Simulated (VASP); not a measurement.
# VN (Fm-3m) in VASP: single point with r2SCAN

Aim: the single point of VN with r2SCAN.

Program: VASP 6.6.1. These are calculated values, not measurements. Logs are shortened: lines on timing, memory, paths and dates and some standing lists are left out, and cuts for length are marked.

### 1 The cell of the first run

It takes space group Fm-3m (No. 225, cubic). Conventional cell: a = 4.234 Å, b = 4.234 Å, c = 4.234 Å, α = 90.00°, β = 90.00°, γ = 90.00°. V (site symmetry m-3m) has 6 N at 2.12 Å within 2.8 Å. N (site symmetry m-3m) has 6 V at 2.12 Å within 2.8 Å.

### 2 Single point, r2SCAN

POSCAR

```
VN
1.0
    4.2337789200      2.1168894600      2.1168894600
    2.1168894600      4.2337789200      2.1168894600
    2.1168894600      2.1168894600      4.2337789200
V N
2 2
Direct
    0.0000000000      0.0000000000      0.0000000000
    0.5000000000      0.5000000000      0.5000000000
    0.2500000000      0.2500000000      0.2500000000
    0.7500000000      0.7500000000      0.7500000000
```

INCAR.step1

```
ALGO = Normal
EDIFF = 1E-5
ENCUT = 660
GGA = PE
GGA_COMPAT = False
ISMEAR = -1
LASPH = True
LCHARG = False
LREAL = False
LWAVE = True
NBANDS = 26
NELM = 120
PREC = Accurate
SIGMA = 0.0888
```

INCAR.step2

```
ALGO = Normal
EDIFF = 1E-6
ENCUT = 660
GGA_COMPAT = False
ISIF = 2
ISMEAR = -1
ISTART = 1
LASPH = True
LCHARG = False
LMIXTAU = True
LREAL = False
LWAVE = False
METAGGA = R2SCAN
NBANDS = 26
NELM = 120
PREC = Accurate
SIGMA = 0.0888
```

KPOINTS

```
k-points
0
Gamma
  7 7 7
```

Potentials or basis: VASP PAW PBE potentials, release 64 (V_sv, N).

Launch:

```sh
> cat potpaw_PBE.64/V_sv/POTCAR potpaw_PBE.64/N/POTCAR > POTCAR
> cp INCAR.step1 INCAR
> mpirun -np 1 vasp_std > vasp.out
> cp INCAR.step2 INCAR
> mpirun -np 1 vasp_std > vasp.out
```

OUTCAR:

```text
EDIFF = 1E-6
   ENCUT = 660
   ISIF = 2
   ISMEAR = -1
   ISTART = 1
   LASPH = True
   LREAL = False
   METAGGA = R2SCAN
   NELM = 120
   PREC = Accurate

 ion  position               nearest neighbor table
   1  0.000  0.000  0.000-   4 2.12   4 2.12   4 2.12   3 2.12   3 2.12   3 2.12
   2  0.500  0.500  0.500-   3 2.12   3 2.12   3 2.12   4 2.12   4 2.12   4 2.12
   3  0.250  0.250  0.250-   1 2.12   1 2.12   1 2.12   2 2.12   2 2.12   2 2.12
   4  0.750  0.750  0.750-   2 2.12   2 2.12   2 2.12   1 2.12   1 2.12   1 2.12

  LATTYP: Found a trigonal (rhomboedric) cell.
 ALAT       =     5.1852990189
 COS(alpha) =     0.8333333333

  Lattice vectors:

 A1 = (   4.2337789200,   2.1168894600,   2.1168894600)
 A2 = (   2.1168894600,   4.2337789200,   2.1168894600)
 A3 = (   2.1168894600,   2.1168894600,   4.2337789200)

Analysis of symmetry for initial positions (statically):
=====================================================================
 Subroutine PRICEL returns following result:

  LATTYP: Found a face centered cubic cell.
 ALAT       =     4.2337789200

  Lattice vectors:

 A1 = (   0.0000000000,  -2.1168894600,   2.1168894600)
 A2 = (  -2.1168894600,   0.0000000000,   2.1168894600)
 A3 = (  -2.1168894600,  -2.1168894600,   0.0000000000)

   2 primitive cells build up your supercell.

 Routine SETGRP: Setting up the symmetry group for a
 trigonal (rhombohedral) supercell.

 Subroutine GETGRP returns: Found 12 space group operations
 (whereof 12 operations were pure point group operations)
 out of a pool of 12 trial point group operations.

The static configuration has the point symmetry D_3d.

Analysis of symmetry for dynamics (positions and initial velocities):
=====================================================================
 Subroutine PRICEL returns following result:

  LATTYP: Found a face centered cubic cell.
 ALAT       =     4.2337789200

  Lattice vectors:

 A1 = (   0.0000000000,  -2.1168894600,   2.1168894600)
 A2 = (  -2.1168894600,   0.0000000000,   2.1168894600)
 A3 = (  -2.1168894600,  -2.1168894600,   0.0000000000)

   2 primitive cells build up your supercell.

 Routine SETGRP: Setting up the symmetry group for a
 trigonal (rhombohedral) supercell.

 Subroutine GETGRP returns: Found 12 space group operations
 (whereof 12 operations were pure point group operations)
 out of a pool of 12 trial point group operations.

The dynamic configuration has the point symmetry D_3d.

 Subroutine INISYM returns: Found 12 space group operations
 (whereof 12 operations are pure point group operations),
 and found     2 'primitive' translations

----------------------------------------------------------------------------------------

                                     Primitive cell

  volume of cell :      18.9725

  direct lattice vectors                    reciprocal lattice vectors
     0.000000000 -2.116889460  2.116889460     0.236195611 -0.236195611  0.236195611
    -2.116889460  0.000000000  2.116889460    -0.236195611  0.236195611  0.236195611
    -2.116889460 -2.116889460  0.000000000    -0.236195611 -0.236195611 -0.236195611

  length of vectors
     2.993733784  2.993733784  2.993733784     0.409102799  0.409102799  0.409102799

  position of ions in fractional coordinates (direct lattice)
     0.000000000  0.000000000  0.000000000
     0.500000000  0.500000000  0.500000000

  ion indices of the primitive-cell ions
   primitive index   ion index
                 1           1
                 2           3

----------------------------------------------------------------------------------------

 KPOINTS: k-points

Automatic generation of k-mesh.
 Grid dimensions read from file:
 generate k-points for:    7    7    7

 Generating k-lattice:

  Cartesian coordinates                     Fractional coordinates (reciprocal lattice)
     0.050613345 -0.016871115 -0.016871115     0.142857143 -0.000000000 -0.000000000
    -0.016871115  0.050613345 -0.016871115    -0.000000000  0.142857143 -0.000000000
    -0.016871115 -0.016871115  0.050613345     0.000000000  0.000000000  0.142857143

  Length of vectors
     0.055955159  0.055955159  0.055955159

  Shift w.r.t. Gamma in fractional coordinates (k-lattice)
     0.000000000  0.000000000  0.000000000

 Subroutine IBZKPT returns following result:
 ===========================================

 Found     44 irreducible k-points:

 Following reciprocal coordinates:
            Coordinates               Weight
  0.000000  0.000000  0.000000      1.000000
  0.142857 -0.000000 -0.000000      6.000000
  0.285714 -0.000000 -0.000000      6.000000
  0.428571 -0.000000 -0.000000      6.000000
  0.142857  0.142857 -0.000000      6.000000
  0.285714  0.142857 -0.000000     12.000000
[... 16 lines left out ...]
  0.285714  0.285714  0.142857      6.000000
  0.428571  0.285714  0.142857     12.000000
 [... further k-points ...]
   k-points           NKPTS =     44   k-points in BZ     NKDIM =     44   number of bands    NBANDS=     26
   number of dos      NEDOS =    301   number of ions     NIONS =      4
   total plane-waves  NPLWV = 110592
   dimension x,y,z NGX =    48 NGY =   48 NGZ =   48
   dimension x,y,z NGXF=    96 NGYF=   96 NGZF=   96
   ions per type =               2   2
   NGX,Y,Z   is equivalent  to a cutoff of  15.39, 15.39, 15.39 a.u.
   NGXF,Y,Z  is equivalent  to a cutoff of  30.78, 30.78, 30.78 a.u.
 SYSTEM =  unknown system
   PREC   = accura    normal or accurate (medium, high low for compatibility)
   ISTART =      1    job   : 0-new  1-cont  2-samecut
   ICHARG =      0    charge: 1-file 2-atom 10-const
   ISPIN  =      1    spin polarized calculation?
   LNONCOLLINEAR =      F non collinear calculations
   LSORBIT =      F    spin-orbit coupling
   LASPH  =      T    aspherical Exc in radial PAW
   ENCUT  =  660.0 eV  48.51 Ry    6.96 a.u.  10.86 10.86 10.86*2*pi/ulx,y,z
   NELM   =    120;   NELMIN=  2; NELMDL=  0     # of ELM steps
   EDIFF  = 0.1E-05   stopping-criterion for ELM
   LREAL  =      F    real-space projection
   EDIFFG = 0.1E-04   stopping-criterion for IOM
   NSW    =      0    number of steps for IOM
   IBRION =     -1    ionic relax: 0-MD 1-quasi-New 2-CG
   NFREE  =      0    steps in history (QN), initial steepest desc. (CG)
   ISIF   =      2    stress and relaxation
   ISYM   =      2    0-nonsym 1-usesym 2-fastsym
   POTIM  = 0.5000    time-step for ionic-motion
   TEBEG  =    0.0;   TEEND  =   0.0 temperature during run
   PSTRESS=    0.0 pullay stress
   NELECT =      36.0000    total number of electrons
   NUPDOWN=      -1.0000    fix difference up-down
   EMIN   =  10.00;   EMAX   =-10.00  energy-range for DOS
   EFERMI =   0.00;   METHOD = LEGACY
   ISMEAR =    -1;   SIGMA  =   0.09  broadening in eV -4-tet -1-fermi 0-gaus
   EFERMI_NEDOS =   21; number of points for ismear=-14 and -15
   IALGO  =     38    algorithm
   IMIX   =      4    mixing-type and parameters
     AMIX     =   0.40;   BMIX     =  1.00
     AMIX_MAG =   1.60;   BMIX_MAG =  1.00
  volume/ion in A,a.u.               =       9.49        64.02
  Fermi-wavevector in a.u.,A,eV,Ry     =   1.608635  3.039879 35.207881  2.587706
  Thomas-Fermi vector in A             =   2.704473
   LORBIT       =      0    0 simple, 1 ext, 2 COOP (PROOUT), +10 PAW based schemes
   METAGGA = R2SCAN    functional components
   LHFCALC =     F    Hartree Fock is set to
   AEXX    =    0.0000 exact exchange contribution
   IVDW    =     0    specifies the selected vdW correction
   LEPSILON=     F    determine dielectric tensor
   LRPA    =     F    only Hartree local field effects (RPA)
 non-spin polarized calculation
  energy-cutoff  :      660.00
  volume of cell :       37.94
 maximum number of plane-waves:      1481
 NGX is ok and might be reduce to    48
   NGX = 21   NGY = 21   NGZ = 21

 number of electron      36.0000000 magnetization

 Free energy of the ion-electron system (eV)
  ---------------------------------------------------
  ext. energy  EPLUGINS =         0.00000000
  ---------------------------------------------------
  free energy    TOTEN  =       -50.97188903 eV

  energy without entropy =      -50.87729364  energy(sigma->0) =      -50.92459133

 E-fermi :  10.8372     XC(G=0): -14.0219

 val. band max:       10.8353062596   @ k =   0.4286   0.4286   0.1429
 cond. band min:      10.9036320393   @ k =   0.4286   0.4286   0.2857
 fundamental gap:      0.0683257797
 Fermi energy:        10.8372213822

 k-point     1 :       0.0000    0.0000    0.0000
  band No.  band energies     occupation
      1     -57.2683      2.00000
      2     -57.2174      2.00000
      3     -30.1857      2.00000
      4     -29.8499      2.00000
      5     -29.8499      2.00000
      6     -29.8181      2.00000
[... 18 lines left out ...]
     25      15.5859      0.00000
     26      15.5859      0.00000

 k-point     2 :       0.1429   -0.0000   -0.0000
  band No.  band energies     occupation
      1     -57.2594      2.00000
      2     -57.2137      2.00000
      3     -30.1568      2.00000
      4     -29.8983      2.00000
      5     -29.8709      2.00000
      6     -29.8599      2.00000
[... 18 lines left out ...]
     25      14.5287      0.00000
     26      15.3214      0.00000

 k-point     3 :       0.2857   -0.0000   -0.0000
  band No.  band energies     occupation
      1     -57.2381      2.00000
      2     -57.2066      2.00000
      3     -30.0828      2.00000
      4     -30.0060      2.00000
      5     -29.9941      2.00000
      6     -29.8812      2.00000
[... 572 lines left out ...]
 k-point    23 :       0.2857    0.2857    0.1429
  band No.  band energies     occupation
      1     -57.2537      2.00000
      2     -57.2194      2.00000
      3     -30.1205      2.00000
      4     -29.9159      2.00000
      5     -29.8771      2.00000
      6     -29.8686      2.00000
[... 18 lines left out ...]
     25      14.0756      0.00000
     26      14.8390      0.00000

 k-point    24 :       0.4286    0.2857    0.1429
  band No.  band energies     occupation
      1     -57.2381      2.00000
      2     -57.2145      2.00000
      3     -30.0844      2.00000
      4     -29.9948      2.00000
      5     -29.9451      2.00000
      6     -29.8757      2.00000
[... 18 lines left out ...]
     25      13.8657      0.00000
     26      14.7985      0.00000

 [... further k-points ...]

------------------------ aborting loop because EDIFF is reached ----------------------------------------

  FORCE on cell =-STRESS in cart. coord.  units (eV):
  Direction    XX          YY          ZZ          XY          YZ          ZX
  --------------------------------------------------------------------------------------
  -------------------------------------------------------------------------------------
  Total       -5.9606206     -5.9606206     -5.9606206     -0.0610222     -0.0610222     -0.0610222
  in kB     -251.6793188   -251.6793188   -251.6793188     -2.5765822     -2.5765822     -2.5765822
  external PRESSURE =    -251.6793188 kB  Pullay stress =       0.0000000 kB

 VOLUME and BASIS-vectors are now :
 -----------------------------------------------------------------------------
  energy-cutoff  :      660.00
  volume of cell :       37.94
      direct lattice vectors                 reciprocal lattice vectors
     4.233778920  2.116889460  2.116889460     0.354293417 -0.118097806 -0.118097806
     2.116889460  4.233778920  2.116889460    -0.118097806  0.354293417 -0.118097806
     2.116889460  2.116889460  4.233778920    -0.118097806 -0.118097806  0.354293417

 POSITION                                       TOTAL-FORCE (eV/Angst)
 -----------------------------------------------------------------------------------
      0.00000      0.00000      0.00000         0.000000     -0.000000      0.000000
      4.23378      4.23378      4.23378         0.000000      0.000000     -0.000000
      2.11689      2.11689      2.11689         0.000000      0.000000      0.000000
      6.35067      6.35067      6.35067        -0.000000     -0.000000      0.000000
 -----------------------------------------------------------------------------------
    total drift:                                0.000000     -0.000000     -0.000000

  FREE ENERGIE OF THE ION-ELECTRON SYSTEM (eV)
  ---------------------------------------------------
  free  energy   TOTEN  =       -50.9718890268 eV

  energy  without entropy=      -50.8772936405  energy(sigma->0) =      -50.92459133
```

It took 6.2 min on 1 thread of Intel Xeon Platinum 8375C at 2.90GHz (Ice Lake), shared host; peak memory 0.38 GiB.

Results:

* Free energy: -50.9719 eV
* Pressure: -25.2 GPa
* Band gap on the k mesh: zero (band 18 reaches 11.27 eV, above the bottom of band 19 at 9.47 eV)

Levels at points of the mesh, in eV from the Fermi level:
```
           k point  band 16  band 17  band 18  band 19  band 20  band 21
(0.00, 0.00, 0.00)    -2.27    -1.37    -1.36    -1.36    -0.31    -0.31
```

Caveat: the PAW data sets were made with another functional, which shifts forces and pressure a little; the run has no spin polarisation. With open d or f shells a metallic result of r2SCAN can be an artefact of self-interaction; +U or a hybrid may open a gap.
